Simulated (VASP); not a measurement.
# P (Im-3m) in VASP: single point with PBEsol

Aim: the single point of P with PBEsol.

Program: VASP 6.6.1. These are calculated values, not measurements. Logs are shortened: lines on timing, memory, paths and dates and some standing lists are left out, and cuts for length are marked.

## 1. The cell of the first run

Symmetry: Im-3m, No. 229, cubic system. The conventional cell has a = 2.309 Å, b = 2.309 Å, c = 2.309 Å, α = 90.00°, β = 90.00°, γ = 90.00°. Within 2.6 Å of P (site symmetry m-3m) lie 14 P at 2.00 to 2.31 Å.

This isn't the form of P at room conditions, which is orthorhombic.

## 2. Single point, PBEsol (6.16 Å³/atom)

Contents of POSCAR:

```
P
1.0
   -1.1545448884      1.1545448884      1.1545448884
    1.1545448884     -1.1545448884      1.1545448884
    1.1545448884      1.1545448884     -1.1545448884
P
1
Direct
    0.0000000000      0.0000000000      0.0000000000
```

Contents of INCAR.step1:

```
SYSTEM = P
ALGO     = Normal         ! electronic algorithm
EDIFF    = 1E-6           ! SCF threshold, eV
ENCUT    = 400            ! plane-wave cutoff, eV
GGA      = PS             ! functional
GGA_COMPAT= .FALSE.      
ISIF     = 2              ! what is computed and relaxed
ISMEAR   = -1             ! smearing method
LASPH    = .TRUE.         ! aspherical terms in the spheres
LCHARG   = .TRUE.         ! write CHGCAR
LORBIT   = 11             ! projections on sites
LREAL    = .FALSE.        ! projectors in reciprocal space
LWAVE    = .FALSE.        ! write WAVECAR
NBANDS   = 8              ! bands
NEDOS    = 2001           ! points of the DOS
NELM     = 120            ! most SCF steps
PREC     = Accurate       ! precision mode
SIGMA    = 0.05           ! smearing width, eV
```

Contents of KPOINTS.step1:

```
k-points
0
G
  17 17 17
  0 0 0
```

Contents of INCAR.step2:

```
SYSTEM = P
ALGO     = Normal         ! electronic algorithm
EDIFF    = 1E-6           ! SCF threshold, eV
ENCUT    = 400            ! plane-wave cutoff, eV
GGA      = PS             ! functional
GGA_COMPAT= .FALSE.      
ICHARG   = 11             ! starting density
ISIF     = 2              ! what is computed and relaxed
ISMEAR   = -5             ! smearing method
LASPH    = .TRUE.         ! aspherical terms in the spheres
LCHARG   = .FALSE.        ! write CHGCAR
LORBIT   = 10             ! projections on sites
LREAL    = .FALSE.        ! projectors in reciprocal space
LWAVE    = .FALSE.        ! write WAVECAR
NEDOS    = 1001           ! points of the DOS
NELM     = 120            ! most SCF steps
PREC     = Accurate       ! precision mode
SIGMA    = 0.05           ! smearing width, eV
```

Contents of KPOINTS.step2:

```
k-points
0
G
  26 26 26
  0 0 0
```

Potentials or basis: VASP PAW PBE potentials, release 64 (P).

Run with:

```bash
$ cat potpaw_PBE.64/P/POTCAR > POTCAR
$ cp INCAR.step1 INCAR
$ cp KPOINTS.step1 KPOINTS
$ mpirun -np 1 vasp_std > vasp.out
$ cp INCAR.step2 INCAR
$ cp KPOINTS.step2 KPOINTS
$ mpirun -np 1 vasp_std > vasp.out
```

OUTCAR:

```text
SYSTEM = P
   EDIFF = 1E-6
   ENCUT = 400
   GGA = PS
   ICHARG = 11
   ISIF = 2
   ISMEAR = -5
   LASPH = .TRUE.
   LORBIT = 10
   LREAL = .FALSE.
   NELM = 120
   PREC = Accurate

 ion  position               nearest neighbor table
   1  0.000  0.000  0.000-

  LATTYP: Found a body centered cubic cell.
 ALAT       =     2.3090897768

  Lattice vectors:

 A1 = (  -1.1545448884,   1.1545448884,   1.1545448884)
 A2 = (   1.1545448884,  -1.1545448884,   1.1545448884)
 A3 = (   1.1545448884,   1.1545448884,  -1.1545448884)

Analysis of symmetry for initial positions (statically):
=====================================================================
 Subroutine PRICEL returns:
 Original cell was already a primitive cell.

 Routine SETGRP: Setting up the symmetry group for a
 body centered cubic supercell.

 Subroutine GETGRP returns: Found 48 space group operations
 (whereof 48 operations were pure point group operations)
 out of a pool of 48 trial point group operations.

The static configuration has the point symmetry O_h .

Analysis of symmetry for dynamics (positions and initial velocities):
=====================================================================
 Subroutine PRICEL returns:
 Original cell was already a primitive cell.

 Routine SETGRP: Setting up the symmetry group for a
 body centered cubic supercell.

 Subroutine GETGRP returns: Found 48 space group operations
 (whereof 48 operations were pure point group operations)
 out of a pool of 48 trial point group operations.

The dynamic configuration has the point symmetry O_h .

 Subroutine INISYM returns: Found 48 space group operations
 (whereof 48 operations are pure point group operations),
 and found     1 'primitive' translations

----------------------------------------------------------------------------------------

                                     Primitive cell

  volume of cell :       6.1559

  direct lattice vectors                    reciprocal lattice vectors
    -1.154544888  1.154544888  1.154544888     0.000000000  0.433071079  0.433071079
     1.154544888 -1.154544888  1.154544888     0.433071079  0.000000000  0.433071079
     1.154544888  1.154544888 -1.154544888     0.433071079  0.433071079  0.000000000

  length of vectors
     1.999730406  1.999730406  1.999730406     0.612454993  0.612454993  0.612454993

  position of ions in fractional coordinates (direct lattice)
     0.000000000  0.000000000  0.000000000

  ion indices of the primitive-cell ions
   primitive index   ion index
                 1           1

----------------------------------------------------------------------------------------

 KPOINTS: k-points

Automatic generation of k-mesh.
 Grid dimensions read from file:
 generate k-points for:   26   26   26

 Generating k-lattice:

  Cartesian coordinates                     Fractional coordinates (reciprocal lattice)
     0.000000000  0.016656580  0.016656580     0.038461538  0.000000000  0.000000000
     0.016656580  0.000000000  0.016656580     0.000000000  0.038461538  0.000000000
     0.016656580  0.016656580  0.000000000     0.000000000  0.000000000  0.038461538

  Length of vectors
     0.023555961  0.023555961  0.023555961

  Shift w.r.t. Gamma in fractional coordinates (k-lattice)
     0.000000000  0.000000000  0.000000000

 TETIRR: Found  21036 inequivalent tetrahedra from   105456

 Subroutine IBZKPT returns following result:
 ===========================================

 Found    511 irreducible k-points:

 Following reciprocal coordinates:
            Coordinates               Weight
  0.000000  0.000000  0.000000      1.000000
  0.038462  0.000000  0.000000     12.000000
  0.076923  0.000000  0.000000     12.000000
  0.115385  0.000000  0.000000     12.000000
  0.153846  0.000000  0.000000     12.000000
  0.192308  0.000000  0.000000     12.000000
[... 16 lines left out ...]
  0.346154  0.038462 -0.000000     48.000000
  0.384615  0.038462  0.000000     48.000000
 [... further k-points ...]
   k-points           NKPTS =    511   k-points in BZ     NKDIM =    511   number of bands    NBANDS=      6
   number of dos      NEDOS =   1001   number of ions     NIONS =      1
   total plane-waves  NPLWV =   2744
   dimension x,y,z NGX =    14 NGY =   14 NGZ =   14
   dimension x,y,z NGXF=    28 NGYF=   28 NGZF=   28
   ions per type =               1
   NGX,Y,Z   is equivalent  to a cutoff of  11.64, 11.64, 11.64 a.u.
   NGXF,Y,Z  is equivalent  to a cutoff of  23.28, 23.28, 23.28 a.u.
 SYSTEM =  P
   PREC   = accura    normal or accurate (medium, high low for compatibility)
   ISTART =      0    job   : 0-new  1-cont  2-samecut
   ICHARG =     11    charge: 1-file 2-atom 10-const
   ISPIN  =      1    spin polarized calculation?
   LNONCOLLINEAR =      F non collinear calculations
   LSORBIT =      F    spin-orbit coupling
   LASPH  =      T    aspherical Exc in radial PAW
   ENCUT  =  400.0 eV  29.40 Ry    5.42 a.u.   3.26  3.26  3.26*2*pi/ulx,y,z
   NELM   =    120;   NELMIN=  2; NELMDL=  0     # of ELM steps
   EDIFF  = 0.1E-05   stopping-criterion for ELM
   LREAL  =      F    real-space projection
   EDIFFG = 0.1E-04   stopping-criterion for IOM
   NSW    =      0    number of steps for IOM
   IBRION =     -1    ionic relax: 0-MD 1-quasi-New 2-CG
   NFREE  =      0    steps in history (QN), initial steepest desc. (CG)
   ISIF   =      2    stress and relaxation
   ISYM   =      2    0-nonsym 1-usesym 2-fastsym
   POTIM  = 0.5000    time-step for ionic-motion
   TEBEG  =    0.0;   TEEND  =   0.0 temperature during run
   PSTRESS=    0.0 pullay stress
   NELECT =       5.0000    total number of electrons
   NUPDOWN=      -1.0000    fix difference up-down
   EMIN   =  10.00;   EMAX   =-10.00  energy-range for DOS
   EFERMI =   0.00;   METHOD = LEGACY
   ISMEAR =    -5;   SIGMA  =   0.05  broadening in eV -4-tet -1-fermi 0-gaus
   EFERMI_NEDOS =   21; number of points for ismear=-14 and -15
   IALGO  =     38    algorithm
   IMIX   =      4    mixing-type and parameters
     AMIX     =   0.40;   BMIX     =  1.00
     AMIX_MAG =   1.60;   BMIX_MAG =  1.00
  volume/ion in A,a.u.               =       6.16        41.54
  Fermi-wavevector in a.u.,A,eV,Ry     =   1.527451  2.886464 31.743850  2.333107
  Thomas-Fermi vector in A             =   2.635346
   LORBIT       =     10    0 simple, 1 ext, 2 COOP (PROOUT), +10 PAW based schemes
   GGA     = PS    functional components
   LHFCALC =     F    Hartree Fock is set to
   AEXX    =    0.0000 exact exchange contribution
   IVDW    =     0    specifies the selected vdW correction
   LEPSILON=     F    determine dielectric tensor
   LRPA    =     F    only Hartree local field effects (RPA)
 non-spin polarized calculation
 Fermi weights with tetrahedron method with Bloechl corrections
  energy-cutoff  :      400.00
  volume of cell :        6.16
 maximum number of plane-waves:       135
 NGX is ok and might be reduce to    14

 number of electron       4.9999999 magnetization

 Free energy of the ion-electron system (eV)
  ---------------------------------------------------
  ext. energy  EPLUGINS =         0.00000000
  ---------------------------------------------------
  free energy    TOTEN  =         0.01572886 eV

  energy without entropy =        0.01572886  energy(sigma->0) =        0.01572886

 E-fermi :  26.6500     XC(G=0): -15.5583

 val. band max:       26.8267798923   @ k =  -0.4615  -0.4615   0.3846
 cond. band min:      26.4918958495   @ k =   0.2308   0.1538   0.1538
 fundamental gap:     -0.3348840429
 Fermi energy:        26.6499754131

 k-point     1 :       0.0000    0.0000    0.0000
  band No.  band energies     occupation
      1      -1.7044      2.00000
      2      41.6839      0.00000
      3      41.6839      0.00000
      4      41.6839      0.00000
      5      47.4130      0.00000
      6      47.4130      0.00000

 k-point     2 :       0.0385    0.0000    0.0000
  band No.  band energies     occupation
      1      -1.6257      2.00000
      2      40.9260      0.00000
      3      41.3435      0.00000
      4      41.3711      0.00000
      5      46.6711      0.00000
      6      47.2016      0.00000

 k-point     3 :       0.0769    0.0000    0.0000
  band No.  band energies     occupation
      1      -1.3901      2.00000
      2      38.9296      0.00000
      3      40.5358      0.00000
      4      40.5578      0.00000
      5      45.4602      0.00000
      6      46.2850      0.00000

 k-point     4 :       0.1154    0.0000    0.0000
  band No.  band energies     occupation
      1      -0.9983      2.00000
      2      36.3059      0.00000
      3      39.4870      0.00000
      4      39.5806      0.00000
      5      44.2050      0.00000
      6      45.4769      0.00000

 k-point     5 :       0.1538    0.0000    0.0000
  band No.  band energies     occupation
      1      -0.4515      2.00000
      2      33.4729      0.00000
      3      38.3348      0.00000
      4      38.6292      0.00000
      5      43.0073      0.00000
      6      44.7675      0.00000

 k-point     6 :       0.1923    0.0000    0.0000
  band No.  band energies     occupation
      1       0.2486      2.00000
      2      30.6171     -0.00056
      3      37.2064      0.00000
      4      37.7424      0.00000
      5      41.9080      0.00000
      6      44.1041      0.00000

 k-point     7 :       0.2308    0.0000    0.0000
  band No.  band energies     occupation
      1       1.0999      2.00000
      2      27.8165      0.04507
      3      36.1570      0.00000
      4      36.9455      0.00000
      5      40.9256      0.00000
      6      43.4732      0.00000

 k-point     8 :       0.2692    0.0000    0.0000
  band No.  band energies     occupation
      1       2.1000      2.00000
      2      25.1065      2.04075
      3      35.2172      0.00000
      4      36.2499      0.00000
      5      40.0688      0.00000
      6      42.8819      0.00000
[... 91 lines left out ...]
 k-point    19 :       0.1923    0.0385    0.0000
  band No.  band energies     occupation
      1       0.7135      2.00000
      2      29.2420     -0.04673
      3      35.5594      0.00000
      4      37.5060      0.00000
      5      41.8270      0.00000
      6      44.2522      0.00000

 k-point    20 :       0.2308    0.0385    0.0000
  band No.  band energies     occupation
      1       1.6393      2.00000
      2      26.4887      1.16095
      3      34.6077      0.00000
      4      36.7108      0.00000
      5      40.9281      0.00000
      6      43.7018      0.00000

 k-point    21 :       0.2692    0.0385    0.0000
  band No.  band energies     occupation
      1       2.7120      2.00000
      2      23.8353      2.02772
      3      33.7710      0.00000
      4      36.0251      0.00000
      5      40.1454      0.00000
      6      43.1754      0.00000

 k-point    22 :       0.3077    0.0385   -0.0000
  band No.  band energies     occupation
      1       3.9279      2.00000
      2      21.2962      2.00000
      3      33.0610      0.00000
      4      35.4530      0.00000
      5      39.4868      0.00000
      6      42.6999      0.00000

 k-point    23 :       0.3462    0.0385   -0.0000
  band No.  band energies     occupation
      1       5.2813      2.00000
      2      18.8816      2.00000
      3      32.4855      0.00000
      4      34.9959      0.00000
      5      38.9567      0.00000
      6      42.2954      0.00000

 k-point    24 :       0.3846    0.0385    0.0000
  band No.  band energies     occupation
      1       6.7618      2.00000
      2      16.6048      2.00000
      3      32.0500      0.00000
      4      34.6537      0.00000
      5      38.5575      0.00000
      6      41.9787      0.00000

 [... further k-points ...]
[... 5 lines left out ...]
  --------------------------------------------------------------------------------------
  -------------------------------------------------------------------------------------
  Total       16.9333857     16.9333857     16.9333857      0.0000000      0.0000000      0.0000000
  in kB     4407.1915050   4407.1915050   4407.1915050      0.0000000      0.0000000      0.0000000
  external PRESSURE =    4407.1915050 kB  Pullay stress =       0.0000000 kB

 VOLUME and BASIS-vectors are now :
 -----------------------------------------------------------------------------
  energy-cutoff  :      400.00
  volume of cell :        6.16
      direct lattice vectors                 reciprocal lattice vectors
    -1.154544888  1.154544888  1.154544888     0.000000000  0.433071079  0.433071079
     1.154544888 -1.154544888  1.154544888     0.433071079  0.000000000  0.433071079
     1.154544888  1.154544888 -1.154544888     0.433071079  0.433071079  0.000000000

 POSITION                                       TOTAL-FORCE (eV/Angst)
 -----------------------------------------------------------------------------------
      0.00000      0.00000      0.00000        -0.000000      0.000000      0.000000
 -----------------------------------------------------------------------------------
    total drift:                                0.000000      0.000000      0.000000

  FREE ENERGIE OF THE ION-ELECTRON SYSTEM (eV)
  ---------------------------------------------------
  free  energy   TOTEN  =         0.0157288567 eV

  energy  without entropy=        0.0157288567  energy(sigma->0) =        0.01572886

 total charge

# of ion       s       p       d       tot
------------------------------------------
    1        1.086   1.825   0.000   2.911
```

It took 24 s on 1 thread of Intel Xeon 8481C, shared host; peak memory 0.13 GiB.

What came out:

```yaml
Valence_electrons_inside_the_program's_atomic_spheres: P 2.91
```

Caveat: the PAW data sets were made with another functional, which shifts forces and pressure a little; an odd number of electrons without spin polarisation forces a metal; a magnetic or distorted state may lie lower.
